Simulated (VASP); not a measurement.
Here is a VASP 6.6.1 calculation.

File INCAR:

```
SYSTEM = Cd4SeS3
PREC = Accurate
ENCUT = 600
EDIFF = 1E-6
ISMEAR = 0
SIGMA = 0.02
LREAL = .False.
LASPH = .True.
NELM = 80
ALGO = Normal
ISIF = 4
LWAVE = .False.
LCHARG = .False.
GGA = PE
IBRION = 2
NSW = 50
EDIFFG = -0.01
```

File KPOINTS:

```
Automatic mesh
0
Gamma
  6 6 6
  0 0 0
```

File POSCAR:

```
Cd4SeS3
1.0
   -2.9353632169      2.9353632169      5.8666161910
    2.9353632169     -2.9353632169      5.8666161910
    2.9353632169      2.9353632169     -5.8666161910
Cd Se S
4 1 3
Direct
    0.8855726201      0.3706887032      0.0000000000
    0.3706887032      0.8855726201      0.0000000000
    0.1144273799      0.1144273799      0.4851160831
    0.6293112968      0.6293112968      0.5148839169
    0.5000000000      0.5000000000      0.0000000000
    0.7500000000      0.2500000000      0.5000000000
    0.2500000000      0.7500000000      0.5000000000
    0.0000000000      0.0000000000      0.0000000000
```

Potentials or basis: VASP PAW PBE potentials, release 64 (Cd, Se, S).

Run with:

```sh
$ cat potpaw_PBE.64/Cd/POTCAR potpaw_PBE.64/Se/POTCAR potpaw_PBE.64/S/POTCAR > POTCAR
$ mpirun -np 1 vasp_std > vasp.out
```

Question: Estimate the band gap on the k mesh.

Answer: 1.02 eV.

Forces in eV/Å, atoms in the order of the input:
```
Cd  -0.001  0.001  0.001
Cd   0.001 -0.001  0.001
Cd  -0.001 -0.001 -0.001
Cd   0.001  0.001 -0.001
Se   0.000  0.000  0.000
S    0.000  0.000  0.000
S    0.000  0.000  0.000
S    0.000  0.000  0.000
```

Run time: the PBE cell relaxation behind this (8 atoms in its input) took 6.2 min of wall time on one MPI rank of Intel Xeon 6975P-C (Granite Rapids). The host was shared, so the time is rough.
